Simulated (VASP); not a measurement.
# Au (Cmcm) in VASP: notebook, part 2 of 2

VASP 6.6.1.

### Step 4. Single point, PBE

File INCAR:

```
SYSTEM = Au
PREC = Accurate
ENCUT = 500
EDIFF = 1E-6
ISMEAR = 0
SIGMA = 0.1
LREAL = .FALSE.
LASPH = .TRUE.
NELM = 120
ALGO = Normal
ISIF = 2
LWAVE = .FALSE.
LCHARG = .FALSE.
GGA = PE
NBANDS = 18
GGA_COMPAT = .FALSE.
```

File KPOINTS:

```
Automatic mesh
0
G
  8 8 5
  0 0 0
```

File POSCAR:

```
Au
1.0
    1.4113099650     -2.5559330250      0.0000000000
    1.4113099650      2.5559330250      0.0000000000
    0.0000000000      0.0000000000      4.8931696100
Au
2
Direct
    0.6653279700      0.3346720300      0.2500000000
    0.3346720300      0.6653279700      0.7500000000
```

Potentials or basis: VASP PAW PBE potentials, release 64 (Au).

Started as:

```bash
$ cat potpaw_PBE.64/Au/POTCAR > POTCAR
$ mpirun -np 1 vasp_std > vasp.out
```

OUTCAR:

```text
SYSTEM = Au
   PREC = Accurate
   ENCUT = 500
   EDIFF = 1E-6
   ISMEAR = 0
   LREAL = .FALSE.
   LASPH = .TRUE.
   NELM = 120
   ISIF = 2
   GGA = PE

 ion  position               nearest neighbor table
   1  0.665  0.335  0.250-   2 2.95   2 2.95   2 2.95   2 2.95   2 2.97   2 2.97
   2  0.335  0.665  0.750-   1 2.95   1 2.95   1 2.95   1 2.95   1 2.97   1 2.97

  LATTYP: Found a base centered orthorhombic cell.
 ALAT       =     2.8226199300
 B/A-ratio  =     1.8110359088
 C/A-ratio  =     1.7335559627

  Lattice vectors:

 A1 = (   1.4113099650,  -2.5559330250,   0.0000000000)
 A2 = (   1.4113099650,   2.5559330250,   0.0000000000)
 A3 = (   0.0000000000,   0.0000000000,   4.8931696100)

Analysis of symmetry for initial positions (statically):
=====================================================================
 Subroutine PRICEL returns:
 Original cell was already a primitive cell.

 Routine SETGRP: Setting up the symmetry group for a
 base centered orthorhombic supercell.

 Subroutine GETGRP returns: Found  8 space group operations
 (whereof  4 operations were pure point group operations)
 out of a pool of  8 trial point group operations.

The static configuration has the point symmetry C_2h.
 The point group associated with its full space group is D_2h.

Analysis of symmetry for dynamics (positions and initial velocities):
=====================================================================
 Subroutine PRICEL returns:
 Original cell was already a primitive cell.

 Routine SETGRP: Setting up the symmetry group for a
 base centered orthorhombic supercell.

 Subroutine GETGRP returns: Found  8 space group operations
 (whereof  4 operations were pure point group operations)
 out of a pool of  8 trial point group operations.

The dynamic configuration has the point symmetry C_2h.
 The point group associated with its full space group is D_2h.

 Subroutine INISYM returns: Found  8 space group operations
 (whereof  4 operations are pure point group operations),
 and found     1 'primitive' translations

----------------------------------------------------------------------------------------

                                     Primitive cell

  volume of cell :      35.3014

  direct lattice vectors                    reciprocal lattice vectors
     1.411309965 -2.555933025  0.000000000     0.354280783 -0.195623279  0.000000000
     1.411309965  2.555933025  0.000000000     0.354280783  0.195623279  0.000000000
     0.000000000  0.000000000  4.893169610     0.000000000  0.000000000  0.204366511

  length of vectors
     2.919689957  2.919689957  4.893169610     0.404701545  0.404701545  0.204366511

  position of ions in fractional coordinates (direct lattice)
     0.665327970  0.334672030  0.250000000
     0.334672030  0.665327970  0.750000000

  ion indices of the primitive-cell ions
   primitive index   ion index
                 1           1
                 2           2

----------------------------------------------------------------------------------------

 KPOINTS: Automatic mesh

Automatic generation of k-mesh.
 Grid dimensions read from file:
 generate k-points for:    8    8    5

 Generating k-lattice:

  Cartesian coordinates                     Fractional coordinates (reciprocal lattice)
     0.044285098 -0.024452910  0.000000000     0.125000000  0.000000000  0.000000000
     0.044285098  0.024452910  0.000000000     0.000000000  0.125000000  0.000000000
     0.000000000  0.000000000  0.040873302     0.000000000  0.000000000  0.200000000

  Length of vectors
     0.050587693  0.050587693  0.040873302

  Shift w.r.t. Gamma in fractional coordinates (k-lattice)
     0.000000000  0.000000000  0.000000000

 Subroutine IBZKPT returns following result:
 ===========================================

 Found     63 irreducible k-points:

 Following reciprocal coordinates:
            Coordinates               Weight
  0.000000  0.000000  0.000000      1.000000
  0.125000 -0.000000  0.000000      4.000000
  0.250000 -0.000000  0.000000      4.000000
  0.375000 -0.000000  0.000000      4.000000
  0.500000 -0.000000  0.000000      2.000000
  0.125000  0.125000  0.000000      2.000000
[... 16 lines left out ...]
  0.125000 -0.000000  0.200000      8.000000
  0.250000 -0.000000  0.200000      8.000000
 [... further k-points ...]
   k-points           NKPTS =     63   k-points in BZ     NKDIM =     63   number of bands    NBANDS=     18
   number of dos      NEDOS =    301   number of ions     NIONS =      2
   total plane-waves  NPLWV =  20736
   dimension x,y,z NGX =    24 NGY =   24 NGZ =   36
   dimension x,y,z NGXF=    48 NGYF=   48 NGZF=   72
   ions per type =               2
   NGX,Y,Z   is equivalent  to a cutoff of  13.67, 13.67, 12.23 a.u.
   NGXF,Y,Z  is equivalent  to a cutoff of  27.33, 27.33, 24.46 a.u.
 SYSTEM =  Au
   PREC   = accura    normal or accurate (medium, high low for compatibility)
   ISTART =      0    job   : 0-new  1-cont  2-samecut
   ICHARG =      2    charge: 1-file 2-atom 10-const
   ISPIN  =      1    spin polarized calculation?
   LNONCOLLINEAR =      F non collinear calculations
   LSORBIT =      F    spin-orbit coupling
   LASPH  =      T    aspherical Exc in radial PAW
   ENCUT  =  500.0 eV  36.75 Ry    6.06 a.u.   5.32  5.32  8.92*2*pi/ulx,y,z
   NELM   =    120;   NELMIN=  2; NELMDL= -5     # of ELM steps
   EDIFF  = 0.1E-05   stopping-criterion for ELM
   LREAL  =      F    real-space projection
   EDIFFG = 0.1E-04   stopping-criterion for IOM
   NSW    =      0    number of steps for IOM
   IBRION =     -1    ionic relax: 0-MD 1-quasi-New 2-CG
   NFREE  =      0    steps in history (QN), initial steepest desc. (CG)
   ISIF   =      2    stress and relaxation
   ISYM   =      2    0-nonsym 1-usesym 2-fastsym
   POTIM  = 0.5000    time-step for ionic-motion
   TEBEG  =    0.0;   TEEND  =   0.0 temperature during run
   PSTRESS=    0.0 pullay stress
   NELECT =      22.0000    total number of electrons
   NUPDOWN=      -1.0000    fix difference up-down
   EMIN   =  10.00;   EMAX   =-10.00  energy-range for DOS
   EFERMI =   0.00;   METHOD = LEGACY
   ISMEAR =     0;   SIGMA  =   0.10  broadening in eV -4-tet -1-fermi 0-gaus
   EFERMI_NEDOS =   21; number of points for ismear=-14 and -15
   IALGO  =     38    algorithm
   IMIX   =      4    mixing-type and parameters
     AMIX     =   0.40;   BMIX     =  1.00
     AMIX_MAG =   1.60;   BMIX_MAG =  1.00
  volume/ion in A,a.u.               =      17.65       119.11
  Fermi-wavevector in a.u.,A,eV,Ry     =   1.398358  2.642513 26.604898  1.955405
  Thomas-Fermi vector in A             =   2.521524
   LORBIT       =      0    0 simple, 1 ext, 2 COOP (PROOUT), +10 PAW based schemes
   GGA     = PE    functional components
   LHFCALC =     F    Hartree Fock is set to
   AEXX    =    0.0000 exact exchange contribution
   IVDW    =     0    specifies the selected vdW correction
   LEPSILON=     F    determine dielectric tensor
   LRPA    =     F    only Hartree local field effects (RPA)
 non-spin polarized calculation
 Gauss-broadening in eV      SIGMA  =   0.10
  energy-cutoff  :      500.00
  volume of cell :       35.30
 maximum number of plane-waves:       910
 NGX is ok and might be reduce to    24

 number of electron      21.9999996 magnetization

 Free energy of the ion-electron system (eV)
  ---------------------------------------------------
  ext. energy  EPLUGINS =         0.00000000
  ---------------------------------------------------
  free energy    TOTEN  =        -6.37791872 eV

  energy without entropy =       -6.37451156  energy(sigma->0) =       -6.37621514

 E-fermi :   8.9791     XC(G=0): -12.5049

 val. band max:        8.8940192124   @ k =   0.5000   0.5000   0.2000
 cond. band min:       8.9842493099   @ k =  -0.2500   0.1250   0.2000
 fundamental gap:      0.0902300975
 Fermi energy:         8.9791426982

 k-point     1 :       0.0000    0.0000    0.0000
  band No.  band energies     occupation
      1      -0.5935      2.00000
      2       1.7727      2.00000
      3       4.1359      2.00000
      4       4.1887      2.00000
      5       4.5289      2.00000
      6       4.7709      2.00000
[... 10 lines left out ...]
     17      26.8199      0.00000
     18      27.7432      0.00000
[... 463 lines left out ...]
 k-point    24 :       0.2500   -0.0000    0.2000
  band No.  band energies     occupation
      1       1.3827      2.00000
      2       2.8579      2.00000
      3       3.6995      2.00000
      4       4.0955      2.00000
      5       4.2079      2.00000
      6       4.9278      2.00000
[... 10 lines left out ...]
     17      24.7035      0.00000
     18      25.6203      0.00000

 [... further k-points ...]
[... 5 lines left out ...]
  --------------------------------------------------------------------------------------
  -------------------------------------------------------------------------------------
  Total        0.4838614      1.0230663      0.5468744      0.0000000     -0.0000000      0.0000000
  in kB       21.9603597     46.4325149     24.8202441      0.0000000     -0.0000000      0.0000000
  external PRESSURE =      31.0710396 kB  Pullay stress =       0.0000000 kB

 VOLUME and BASIS-vectors are now :
 -----------------------------------------------------------------------------
  energy-cutoff  :      500.00
  volume of cell :       35.30
      direct lattice vectors                 reciprocal lattice vectors
     1.411309965 -2.555933025  0.000000000     0.354280783 -0.195623279  0.000000000
     1.411309965  2.555933025  0.000000000     0.354280783  0.195623279  0.000000000
     0.000000000  0.000000000  4.893169610     0.000000000  0.000000000  0.204366511

 POSITION                                       TOTAL-FORCE (eV/Angst)
 -----------------------------------------------------------------------------------
      1.41131     -0.84513      1.22329         0.000000      0.014326     -0.000000
      1.41131      0.84513      3.66988         0.000000     -0.014326      0.000000
 -----------------------------------------------------------------------------------
    total drift:                                0.000000      0.000000     -0.000000

  FREE ENERGIE OF THE ION-ELECTRON SYSTEM (eV)
  ---------------------------------------------------
  free  energy   TOTEN  =        -6.3779187214 eV

  energy  without entropy=       -6.3745115604  energy(sigma->0) =       -6.37621514
```

Run time: 36 s. Hardware: 1 thread of Intel Xeon 8259CL, shared host; peak memory 0.17 GiB.

What came out:

```
Free energy            : -6.3779 eV
Pressure               : 3.1 GPa
Largest force          : 0.014 eV/Å
Band gap on the k mesh : zero (bands 11 and 12 overlap by 5.24 eV)
```

Forces on the atoms (eV/Å):
```
Au   0.000  0.014  0.000
Au   0.000 -0.014  0.000
```

Levels at points of the mesh, in eV from the Fermi level:
```csv
k point,band 9,band 10,band 11,band 12,band 13,band 14
"(0.00, 0.00, 0.00)",-3.42,-2.28,-2.23,-1.12,2.31,14.46
"(0.50, 0.00, 0.00)",-1.91,-1.76,0.41,1.64,5.66,7.16
"(0.50, 0.50, 0.00)",-1.99,-1.82,0.14,1.17,5.28,6.68
```

Caveat: the cell stands under pressure; spin-orbit coupling is left out, which moves the levels of the heavy elements.

### Step 5. Single point, PBE

File INCAR:

```
PREC = Accurate
ENCUT = 500
EDIFF = 1E-6
ISMEAR = 0
SIGMA = 0.2
LREAL = False
LASPH = True
NELM = 120
ALGO = Normal
ISIF = 2
LWAVE = False
LCHARG = False
GGA = PE
NBANDS = 18
GGA_COMPAT = False
```

File KPOINTS:

```
regular mesh
0
Gamma
  8 8 5
```

POSCAR is that of step 4.

Potentials or basis: VASP PAW PBE potentials, release 64 (Au).

Started as:

```bash
$ cat potpaw_PBE.64/Au/POTCAR > POTCAR
$ mpirun -np 1 vasp_std > vasp.out
```

OUTCAR:

```text
PREC = Accurate
   ENCUT = 500
   EDIFF = 1E-6
   ISMEAR = 0
   LREAL = False
   LASPH = True
   NELM = 120
   ISIF = 2
   GGA = PE

 ion  position               nearest neighbor table
   1  0.665  0.335  0.250-   2 2.95   2 2.95   2 2.95   2 2.95   2 2.97   2 2.97
   2  0.335  0.665  0.750-   1 2.95   1 2.95   1 2.95   1 2.95   1 2.97   1 2.97

  LATTYP: Found a base centered orthorhombic cell.
 ALAT       =     2.8226199300
 B/A-ratio  =     1.8110359088
 C/A-ratio  =     1.7335559627

  Lattice vectors:

 A1 = (   1.4113099650,  -2.5559330250,   0.0000000000)
 A2 = (   1.4113099650,   2.5559330250,   0.0000000000)
 A3 = (   0.0000000000,   0.0000000000,   4.8931696100)

Analysis of symmetry for initial positions (statically):
=====================================================================
 Subroutine PRICEL returns:
 Original cell was already a primitive cell.

 Routine SETGRP: Setting up the symmetry group for a
 base centered orthorhombic supercell.

 Subroutine GETGRP returns: Found  8 space group operations
 (whereof  4 operations were pure point group operations)
 out of a pool of  8 trial point group operations.

The static configuration has the point symmetry C_2h.
[... 163 lines left out ...]

 E-fermi :   8.9408     XC(G=0): -12.5050

 val. band max:        8.8920589395   @ k =   0.5000   0.5000   0.2000
 cond. band min:       8.9828421888   @ k =  -0.2500   0.1250   0.2000
 fundamental gap:      0.0907832493
 Fermi energy:         8.9408140899

 k-point     1 :       0.0000    0.0000    0.0000
  band No.  band energies     occupation
      1      -0.5935      2.00000
      2       1.7730      2.00000
      3       4.1361      2.00000
      4       4.1899      2.00000
      5       4.5287      2.00000
      6       4.7711      2.00000
[... 481 lines left out ...]
      5       4.2072      2.00000
      6       4.9278      2.00000
[... 10 lines left out ...]
     17      24.7031      0.00000
     18      25.6201      0.00000

 [... further k-points ...]

------------------------ aborting loop because EDIFF is reached ----------------------------------------

  FORCE on cell =-STRESS in cart. coord.  units (eV):
  Direction    XX          YY          ZZ          XY          YZ          ZX
  --------------------------------------------------------------------------------------
  -------------------------------------------------------------------------------------
  Total        0.5980941      0.9577812      0.5083210      0.0000000     -0.0000000      0.0000000
  in kB       27.1448840     43.4695102     23.0704740      0.0000000     -0.0000000      0.0000000
  external PRESSURE =      31.2282894 kB  Pullay stress =       0.0000000 kB

 VOLUME and BASIS-vectors are now :
 -----------------------------------------------------------------------------
  energy-cutoff  :      500.00
  volume of cell :       35.30
      direct lattice vectors                 reciprocal lattice vectors
     1.411309965 -2.555933025  0.000000000     0.354280783 -0.195623279  0.000000000
     1.411309965  2.555933025  0.000000000     0.354280783  0.195623279  0.000000000
     0.000000000  0.000000000  4.893169610     0.000000000  0.000000000  0.204366511

 POSITION                                       TOTAL-FORCE (eV/Angst)
 -----------------------------------------------------------------------------------
      1.41131     -0.84513      1.22329         0.000000      0.020154     -0.000000
      1.41131      0.84513      3.66988         0.000000     -0.020154      0.000000
 -----------------------------------------------------------------------------------
    total drift:                                0.000000      0.000000     -0.000000

  FREE ENERGIE OF THE ION-ELECTRON SYSTEM (eV)
  ---------------------------------------------------
  free  energy   TOTEN  =        -6.3831725609 eV

  energy  without entropy=       -6.3677050534  energy(sigma->0) =       -6.37543881
```

Wall time 34 s (1 thread of Intel Xeon 8259CL, shared host); peak memory 0.17 GiB.

What came out:

```yaml
Free_energy: -6.3832 eV
Pressure: 3.1 GPa
Largest_force: 0.020 eV/Å
Band_gap_on_the_k_mesh: zero (bands 11 and 12 overlap by 5.24 eV)
```

Forces in eV/Å, atoms in the order of the input:
```
Au   0.000  0.020  0.000
Au   0.000 -0.020  0.000
```

Caveat: the cell stands under pressure; spin-orbit coupling is left out, which moves the levels of the heavy elements.

### Step 6. Single point, PBE

Edit INCAR of step 5 so:

```diff
@@ -4,3 +4,3 @@
 ISMEAR = 0
-SIGMA = 0.2
+SIGMA = 0.4
 LREAL = False
```

File KPOINTS:

```
Automatic mesh
0
Gamma
  8 8 5
```

POSCAR is that of step 5.

Potentials or basis: VASP PAW PBE potentials, release 64 (Au).

Started as:

```bash
$ cat potpaw_PBE.64/Au/POTCAR > POTCAR
$ mpirun -np 1 vasp_std > vasp.out
```

It took 32 s on 1 thread of Intel Xeon 8259CL, shared host; peak memory 0.17 GiB.

The run converged. Its results:

| Property | Result |
| --- | --- |
| Free energy | -6.4086 eV |
| Pressure | 3.2 GPa |
| Largest force | 0.020 eV/Å |
| Band gap on the k mesh | zero (bands 11 and 12 overlap by 5.23 eV) |

Forces on the atoms (eV/Å):
```
Au   0.000  0.020  0.000
Au   0.000 -0.020  0.000
```

Stress tensor (GPa, compression positive):
```
3.66 0.00 0.00
0.00 3.39 0.00
0.00 0.00 2.45
```

Levels at points of the mesh, in eV from the Fermi level:
```
           k point  band 8  band 9  band 10  band 11  band 12  band 13  band 14  band 15
(0.00, 0.00, 0.00)   -3.52   -3.36    -2.23    -2.16    -1.06     2.37    14.52    15.49
(0.50, 0.00, 0.00)   -2.03   -1.86    -1.70     0.47     1.70     5.72     7.22     7.22
(0.50, 0.50, 0.00)   -1.95   -1.93    -1.76     0.19     1.22     5.33     6.74     6.88
```

Caveat: the cell stands under pressure; so wide a smearing shifts energies and pressures; spin-orbit coupling is left out, which moves the levels of the heavy elements.

### Step 7. The runs side by side

| smearing | gap on the mesh (eV) | pressure (GPa) | largest force (eV/Å) |
| --- | --- | --- | --- |
| gaussian 0.01 eV | none | 3.1 | - |
| gaussian 0.05 eV | none | 3.1 | 0.01 |
| gaussian 0.1 eV | none | 3.1 | 0.01 |
| gaussian 0.2 eV | none | 3.1 | 0.02 |
| gaussian 0.4 eV | none | 3.2 | 0.02 |

Alike in all rows: task single point; level PBE; potentials or basis VASP PAW PBE potentials, release 64 (Au); no spin polarisation; cell as given; k mesh 8 × 8 × 5; cutoff (eV) 500.

Caveats: the cell stands under pressure; spin-orbit coupling is left out, which moves the levels of the heavy elements; so wide a smearing shifts energies and pressures (at least some runs).

Total energies depend on the potentials used, so only differences within one code and one set of settings carry meaning.

The gap in the log of VASP goes by the Fermi energy; the results here count the filled bands.